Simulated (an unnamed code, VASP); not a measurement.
Two plane-wave programs on Ta3Si

```
Ta Si
1.0
    10.12472    0.00000    0.00000
     0.00000   10.12472    0.00000
     0.00000    0.00000    5.15983
Ta Si
24 8
Direct
  0.64637 0.51780 0.27472
  0.08563 0.40016 0.03058
  0.81221 0.71336 0.51338
  0.58563 0.90016 0.46942
  0.01780 0.85363 0.77472
  0.14637 0.01780 0.22528
  0.68779 0.78664 0.98662
  0.18779 0.28664 0.51338
  0.21336 0.68779 0.01338
  0.90016 0.41437 0.53058
  0.28664 0.81221 0.48662
  0.51780 0.35363 0.72528
  0.48220 0.64637 0.72528
  0.98220 0.14637 0.77472
  0.31221 0.21336 0.98662
  0.40016 0.91437 0.96942
  0.78664 0.31221 0.01338
  0.91437 0.59984 0.03058
  0.59984 0.08563 0.96942
  0.41437 0.09984 0.46942
  0.85363 0.98220 0.22528
  0.71336 0.18779 0.48662
  0.35363 0.48220 0.27472
  0.09984 0.58563 0.53058
  0.79497 0.97039 0.71945
  0.97039 0.20503 0.28055
  0.02961 0.79497 0.28055
  0.29497 0.47039 0.78055
  0.52961 0.29497 0.21945
  0.20503 0.02961 0.71945
  0.47039 0.70503 0.21945
  0.70503 0.52961 0.78055
```

Alike in both runs: functional PBEsol; k mesh 4 × 4 × 8; occupations gaussian, width 0.1 eV; no spin polarisation.

The unnamed code relaxed the structure, and its values are those at the end. VASP's run is a single point on that final structure, the one shown.

|  | VASP | unnamed code |
| --- | --- | --- |
| version | VASP 6.6.1 | unnamed code |
| potentials or method | VASP PAW PBE potentials, release 64 (Ta_pv, Si) | scalar-relativistic, plane waves, PAW |
| plane-wave cutoff (eV) | 520 | 420 |
| valence electrons in the cell | 296 | 344 |

```csv
,VASP,unnamed code,unnamed code less VASP
gap on the k mesh at the Fermi level (eV),none,none,-
pressure (GPa),0.2,0.0,-0.24
rms of the force components (eV/Å),0.004,0.001,-0.0027
```

VASP's potentials were made for PBE, not for PBEsol. A gap of «none» marks a metal or a gap that the smearing closes. With one functional, cell and mesh, what is left measures potentials, basis and numerics. VASP's potentials hold 296 valence electrons a cell and the unnamed code's 344, so a difference there can come from the potentials and not from the codes.

Neither program's run includes spin-orbit coupling.

Cost of the runs:

- unnamed code: 17 min of wall time on 4 threads of an Intel Xeon at 2.5 GHz (Skylake/Cascade Lake), started by `dft run input.yaml --threads 4 --pin off --max-ram 9216MiB --backend cpu --events-out ev --progress --plain --runs-dir out`.

Each run was timed once on a host shared with other jobs, which can slow it. The unnamed code's time covers its whole relaxation, of 7 steps. The unnamed code was a development build.
